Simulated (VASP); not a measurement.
# CaScC3 (Pm-3m) in VASP: relaxation of cell and atoms with PBE

Aim: the relaxation of cell and atoms of CaScC3 with PBE.

All numbers are computed with VASP 6.6.1; they aren't measurements. Logs are shortened: lines on timing, memory, paths and dates and some standing lists are left out, and cuts for length are marked.

**1. The cell of the first run**

The structure is cubic, space group Pm-3m (No. 221). Conventional cell: a = 4.113 Å, b = 4.113 Å, c = 4.113 Å, α = 90.00°, β = 90.00°, γ = 90.00°. Within 3.8 Å of Ca (site symmetry m-3m) lie 12 C at 2.91 Å and 8 Sc at 3.56 Å. Within 2.7 Å of Sc (site symmetry m-3m) lie 6 C at 2.06 Å. C (site symmetry 4/mmm) has 2 Sc at 2.06 Å within 2.7 Å.

The cell was generated, and may not be a known phase.

**2. Relaxation of cell and atoms, PBE**

INCAR reads:

```
SYSTEM = CaScC3
  ALGO = Normal
  EDIFF = 1E-7
  EDIFFG = -0.04
  ENCUT = 600
  GGA = PE
  GGA_COMPAT = .False.
  IBRION = 2
  ISIF = 3
  ISMEAR = 0
  LASPH = .True.
  LCHARG = .False.
  LREAL = .False.
  LWAVE = .False.
  NELM = 120
  NELMIN = 4
  NSW = 90
  PREC = Accurate
  SIGMA = 0.1
```

KPOINTS reads:

```
k-points
0
Gamma
  4 4 4
  0 0 0
```

POSCAR reads:

```
CaScC3
1.0
    4.1129316500      0.0000000000      0.0000000000
    0.0000000000      4.1129316500      0.0000000000
    0.0000000000      0.0000000000      4.1129316500
Ca Sc C
1 1 3
Direct
    0.5000000000      0.5000000000      0.5000000000
    0.0000000000      0.0000000000      0.0000000000
    0.5000000000      0.0000000000      0.0000000000
    0.0000000000      0.5000000000      0.0000000000
    0.0000000000      0.0000000000      0.5000000000
```

Potentials or basis: VASP PAW PBE potentials, release 64 (Ca_sv, Sc_sv, C).

Run with:

```console
cat potpaw_PBE.64/Ca_sv/POTCAR potpaw_PBE.64/Sc_sv/POTCAR potpaw_PBE.64/C/POTCAR > POTCAR
mpirun -np 1 vasp_std > vasp.out
```

OUTCAR:

```text
SYSTEM = CaScC3
   EDIFF = 1E-7
   EDIFFG = -0.04
   ENCUT = 600
   GGA = PE
   IBRION = 2
   ISIF = 3
   ISMEAR = 0
   LASPH = .True.
   LREAL = .False.
   NELM = 120
   NELMIN = 4
   NSW = 90
   PREC = Accurate

 ion  position               nearest neighbor table
   1  0.500  0.500  0.500-
   2  0.000  0.000  0.000-   3 2.06   4 2.06   5 2.06   5 2.06   4 2.06   3 2.06
   3  0.500  0.000  0.000-   2 2.06   2 2.06
   4  0.000  0.500  0.000-   2 2.06   2 2.06
   5  0.000  0.000  0.500-   2 2.06   2 2.06

  LATTYP: Found a simple cubic cell.
 ALAT       =     4.1129316500

  Lattice vectors:

 A1 = (   4.1129316500,   0.0000000000,   0.0000000000)
 A2 = (   0.0000000000,   4.1129316500,   0.0000000000)
 A3 = (   0.0000000000,   0.0000000000,   4.1129316500)

Analysis of symmetry for initial positions (statically):
=====================================================================
 Subroutine PRICEL returns:
 Original cell was already a primitive cell.

 Routine SETGRP: Setting up the symmetry group for a
 simple cubic supercell.

 Subroutine GETGRP returns: Found 48 space group operations
 (whereof 48 operations were pure point group operations)
 out of a pool of 48 trial point group operations.

The static configuration has the point symmetry O_h .

Analysis of symmetry for dynamics (positions and initial velocities):
=====================================================================
 Subroutine PRICEL returns:
 Original cell was already a primitive cell.

 Routine SETGRP: Setting up the symmetry group for a
 simple cubic supercell.

 Subroutine GETGRP returns: Found 48 space group operations
 (whereof 48 operations were pure point group operations)
 out of a pool of 48 trial point group operations.

The dynamic configuration has the point symmetry O_h .

 Subroutine INISYM returns: Found 48 space group operations
 (whereof 48 operations are pure point group operations),
 and found     1 'primitive' translations

----------------------------------------------------------------------------------------

                                     Primitive cell

  volume of cell :      69.5752

  direct lattice vectors                    reciprocal lattice vectors
     4.112931650  0.000000000  0.000000000     0.243135575  0.000000000  0.000000000
     0.000000000  4.112931650  0.000000000     0.000000000  0.243135575  0.000000000
     0.000000000  0.000000000  4.112931650     0.000000000  0.000000000  0.243135575

  length of vectors
     4.112931650  4.112931650  4.112931650     0.243135575  0.243135575  0.243135575

  position of ions in fractional coordinates (direct lattice)
     0.500000000  0.500000000  0.500000000
     0.000000000  0.000000000  0.000000000
     0.500000000  0.000000000  0.000000000
     0.000000000  0.500000000  0.000000000
     0.000000000  0.000000000  0.500000000

  ion indices of the primitive-cell ions
   primitive index   ion index
                 1           1
                 2           2
                 3           3
                 4           4
                 5           5

----------------------------------------------------------------------------------------

 KPOINTS: k-points

Automatic generation of k-mesh.
 Grid dimensions read from file:
 generate k-points for:    4    4    4

 Generating k-lattice:

  Cartesian coordinates                     Fractional coordinates (reciprocal lattice)
     0.060783894  0.000000000  0.000000000     0.250000000  0.000000000  0.000000000
     0.000000000  0.060783894  0.000000000     0.000000000  0.250000000  0.000000000
     0.000000000  0.000000000  0.060783894     0.000000000  0.000000000  0.250000000

  Length of vectors
     0.060783894  0.060783894  0.060783894

  Shift w.r.t. Gamma in fractional coordinates (k-lattice)
     0.000000000  0.000000000  0.000000000

 Subroutine IBZKPT returns following result:
 ===========================================

 Found     10 irreducible k-points:

 Following reciprocal coordinates:
            Coordinates               Weight
  0.000000  0.000000  0.000000      1.000000
  0.250000  0.000000  0.000000      6.000000
  0.500000  0.000000  0.000000      3.000000
  0.250000  0.250000  0.000000     12.000000
  0.500000  0.250000  0.000000     12.000000
  0.500000  0.500000  0.000000      3.000000
  0.250000  0.250000  0.250000      8.000000
  0.500000  0.250000  0.250000     12.000000
  0.500000  0.500000  0.250000      6.000000
  0.500000  0.500000  0.500000      1.000000
   k-points           NKPTS =     10   k-points in BZ     NKDIM =     10   number of bands    NBANDS=     20
   number of dos      NEDOS =    301   number of ions     NIONS =      5
   total plane-waves  NPLWV =  46656
   dimension x,y,z NGX =    36 NGY =   36 NGZ =   36
   dimension x,y,z NGXF=    72 NGYF=   72 NGZF=   72
   ions per type =               1   1   3
   NGX,Y,Z   is equivalent  to a cutoff of  14.55, 14.55, 14.55 a.u.
   NGXF,Y,Z  is equivalent  to a cutoff of  29.10, 29.10, 29.10 a.u.
 SYSTEM =  CaScC3
   PREC   = accura    normal or accurate (medium, high low for compatibility)
   ISTART =      0    job   : 0-new  1-cont  2-samecut
   ICHARG =      2    charge: 1-file 2-atom 10-const
   ISPIN  =      1    spin polarized calculation?
   LNONCOLLINEAR =      F non collinear calculations
   LSORBIT =      F    spin-orbit coupling
   LASPH  =      T    aspherical Exc in radial PAW
   ENCUT  =  600.0 eV  44.10 Ry    6.64 a.u.   8.21  8.21  8.21*2*pi/ulx,y,z
   NELM   =    120;   NELMIN=  4; NELMDL= -5     # of ELM steps
   EDIFF  = 0.1E-06   stopping-criterion for ELM
   LREAL  =      F    real-space projection
   EDIFFG = -.4E-01   stopping-criterion for IOM
   NSW    =     90    number of steps for IOM
   IBRION =      2    ionic relax: 0-MD 1-quasi-New 2-CG
   NFREE  =      1    steps in history (QN), initial steepest desc. (CG)
   ISIF   =      3    stress and relaxation
   ISYM   =      2    0-nonsym 1-usesym 2-fastsym
   POTIM  = 0.5000    time-step for ionic-motion
   TEBEG  =    0.0;   TEEND  =   0.0 temperature during run
   PSTRESS=    0.0 pullay stress
   NELECT =      33.0000    total number of electrons
   NUPDOWN=      -1.0000    fix difference up-down
   EMIN   =  10.00;   EMAX   =-10.00  energy-range for DOS
   EFERMI =   0.00;   METHOD = LEGACY
   ISMEAR =     0;   SIGMA  =   0.10  broadening in eV -4-tet -1-fermi 0-gaus
   EFERMI_NEDOS =   21; number of points for ismear=-14 and -15
   IALGO  =     38    algorithm
   IMIX   =      4    mixing-type and parameters
     AMIX     =   0.40;   BMIX     =  1.00
     AMIX_MAG =   1.60;   BMIX_MAG =  1.00
  volume/ion in A,a.u.               =      13.92        93.90
  Fermi-wavevector in a.u.,A,eV,Ry     =   1.276717  2.412645 22.177583  1.630006
  Thomas-Fermi vector in A             =   2.409357
   LORBIT       =      0    0 simple, 1 ext, 2 COOP (PROOUT), +10 PAW based schemes
   GGA     = PE    functional components
   LHFCALC =     F    Hartree Fock is set to
   AEXX    =    0.0000 exact exchange contribution
   IVDW    =     0    specifies the selected vdW correction
   LEPSILON=     F    determine dielectric tensor
   LRPA    =     F    only Hartree local field effects (RPA)
 conjugate gradient relaxation of ions
 non-spin polarized calculation
 Gauss-broadening in eV      SIGMA  =   0.10
  energy-cutoff  :      600.00
  volume of cell :       69.58
 maximum number of plane-waves:      2360
 NGX is ok and might be reduce to    36
   NGX = 17   NGY = 17   NGZ = 17

--------------------------------------- Ionic step        1  -------------------------------------------

 number of electron      33.0000000 magnetization

 Free energy of the ion-electron system (eV)
  ---------------------------------------------------
  ext. energy  EPLUGINS =         0.00000000
  ---------------------------------------------------
  free energy    TOTEN  =       -28.20656935 eV

  energy without entropy =      -28.19186193  energy(sigma->0) =      -28.19921564

------------------------ aborting loop because EDIFF is reached ----------------------------------------

  FORCE on cell =-STRESS in cart. coord.  units (eV):
  Direction    XX          YY          ZZ          XY          YZ          ZX
  --------------------------------------------------------------------------------------
  -------------------------------------------------------------------------------------
  Total        4.6707594      4.6707594      4.6707594      0.0000000      0.0000000     -0.0000000
  in kB      107.5582178    107.5582178    107.5582178      0.0000000      0.0000000     -0.0000000
  external PRESSURE =     107.5582178 kB  Pullay stress =       0.0000000 kB
[... 24 lines left out ...]
  energy  without entropy=      -28.1918619263  energy(sigma->0) =      -28.19921564

--------------------------------------- Ionic step        2  -------------------------------------------

 number of electron      33.0000001 magnetization

 E-fermi :   2.4165     XC(G=0):  -9.9662

 val. band max:        2.2507942980   @ k =   0.2500   0.2500   0.0000
 cond. band min:       2.4782567309   @ k =   0.5000   0.5000   0.0000
 fundamental gap:      0.2274624329
 Fermi energy:         2.4164778228

 k-point     1 :       0.0000    0.0000    0.0000
  band No.  band energies     occupation
      1     -43.8759      2.00000
      2     -37.7043      2.00000
      3     -22.7185      2.00000
      4     -22.7185      2.00000
      5     -22.7185      2.00000
      6     -18.6748      2.00000
[... 12 lines left out ...]
     19       4.7575      0.00000
[... 242 lines left out ...]
  energy  without entropy=      -28.4392794076  energy(sigma->0) =      -28.44160238

--------------------------------------- Ionic step        3  -------------------------------------------

 number of electron      32.9999999 magnetization

 Free energy of the ion-electron system (eV)
  ---------------------------------------------------
  ext. energy  EPLUGINS =         0.00000000
  ---------------------------------------------------
  free energy    TOTEN  =       -28.45562042 eV

  energy without entropy =      -28.45155092  energy(sigma->0) =      -28.45358567

 E-fermi :   2.5548     XC(G=0): -10.0714

 val. band max:        2.3570157668   @ k =   0.2500   0.2500   0.0000
 cond. band min:       2.6208614517   @ k =   0.5000   0.5000   0.0000
 fundamental gap:      0.2638456849
 Fermi energy:         2.5548326216

 k-point     1 :       0.0000    0.0000    0.0000
  band No.  band energies     occupation
      1     -43.6360      2.00000
      2     -37.4627      2.00000
      3     -22.5004      2.00000
      4     -22.5004      2.00000
      5     -22.5004      2.00000
      6     -18.4377      2.00000
[... 12 lines left out ...]
     19       4.9692      0.00000
[... 238 lines left out ...]
  FREE ENERGIE OF THE ION-ELECTRON SYSTEM (eV)
  ---------------------------------------------------
  free  energy   TOTEN  =       -28.4556204178 eV

  energy  without entropy=      -28.4515509221  energy(sigma->0) =      -28.45358567

 reached required accuracy - stopping structural energy minimisation
```

Wall time 73 s (1 thread of Intel Xeon 8481C, shared host); peak memory 0.22 GiB.

What came out:

| Quantity | Value |
| --- | --- |
| Free energy | -28.4556 eV |
| Relaxed volume | 15.50 Å³/atom |
| Relaxed cell | a = 4.264 Å, b = 4.264 Å, c = 4.264 Å, α = 90.00°, β = 90.00°, γ = 90.00° |
| Space group after relaxing (to 0.1 Å) | Pm-3m (No. 221) |
| Energy gained by relaxing | 49.8 meV/atom |
| Ionic steps | 3 |
| Pressure after relaxing | 0.0 GPa |
| Band gap on the k mesh | zero (an odd number of electrons rules out a gap without spin polarisation) |

The path:
```
step  energy change (eV)  largest force (eV/Å)  pressure (GPa)  volume (Å³)
   1              0.0000                0.0000           10.76        69.58
   2             -0.2374                0.0000           -1.93        79.41
   3             -0.2491                0.0000            0.00        77.51
```

Final structure:
```
Ca Sc C
1.0
     4.26372    0.00000    0.00000
     0.00000    4.26372    0.00000
     0.00000    0.00000    4.26372
Ca Sc C
1 1 3
Direct
  0.50000 0.50000 0.50000
  0.00000 0.00000 0.00000
  0.50000 0.00000 0.00000
  0.00000 0.50000 0.00000
  0.00000 0.00000 0.50000
```

Levels at points of the mesh, in eV from the Fermi level:
| k point | band 15 | band 16 | band 17 | band 18 | band 19 | band 20 |
| --- | --- | --- | --- | --- | --- | --- |
| (0.00, 0.00, 0.00) | 1.05 | 1.05 | 1.05 | 2.41 | 2.41 | 2.41 |
| (0.50, 0.00, 0.00) | -0.62 | -0.60 | -0.60 | -0.26 | 2.02 | 2.02 |
| (0.50, 0.50, 0.00) | -0.91 | -0.91 | 0.07 | 0.07 | 0.90 | 2.36 |
| (0.50, 0.50, 0.50) | -2.50 | -1.09 | -1.09 | 2.60 | 2.60 | 2.60 |

Caveat: the k points lie up to 0.37 Å⁻¹ apart in the final cell, too coarse for converged energies and pressures of a metal; an odd number of electrons without spin polarisation forces a metal; a magnetic or distorted state may lie lower.

The gap in the log of VASP goes by the Fermi energy; the results here count the filled bands.